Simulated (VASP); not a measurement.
Set up this calculation in VASP 6.6.1, as the native input.

```yaml
Task: single point
Functional: PBE
Potentials_or_basis: VASP PAW PBE potentials, release 64 (Ag, Cl)
Cutoff: 500 eV
k_mesh: 4 × 4 × 4
Occupations: fermi-dirac, width 0.02 eV
Spin: no spin polarisation
Dipole_correction: no
Further_INCAR_settings: ALGO = Normal; EDIFF = 1e-06; NBANDS = 16
```

The structure of AgCl lies in POSCAR:

```
AgCl
1.0
    0.0000000000      2.7350000000      2.7350000000
    2.7350000000      0.0000000000      2.7350000000
    2.7350000000      2.7350000000      0.0000000000
Ag Cl
1 1
Direct
    0.0000000000      0.0000000000      0.0000000000
    0.5000000000      0.5000000000      0.5000000000
```

One way to write it, as run:

INCAR

```
ALGO = Normal ; EDIFF = 1E-6
ENCUT = 500 ; GGA = PE
GGA_COMPAT = False ; ISIF = 2
ISMEAR = -1 ; LASPH = True
LCHARG = True ; LELF = True
LREAL = False ; LVHAR = True
LWAVE = False ; NBANDS = 16
NELM = 120 ; PREC = Accurate
SIGMA = 0.02
```

KPOINTS

```
k-points
0
Gamma
  4 4 4
```

Potentials or basis: VASP PAW PBE potentials, release 64 (Ag, Cl).

Launch:

```console
$ cat potpaw_PBE.64/Ag/POTCAR potpaw_PBE.64/Cl/POTCAR > POTCAR
$ mpirun -np 1 vasp_std > vasp.out
```

Results of the run:

| Quantity | Value |
| --- | --- |
| Pressure | 4.0 GPa |
| Band gap on the k mesh | 0.90 eV (least direct gap 3.39 eV) |

Caveat: the k points lie up to 0.50 Å⁻¹ apart.

Wall time 4.3 s on 1 thread of Intel Xeon 8481C, with other jobs on the host, peak memory 0.15 GiB.
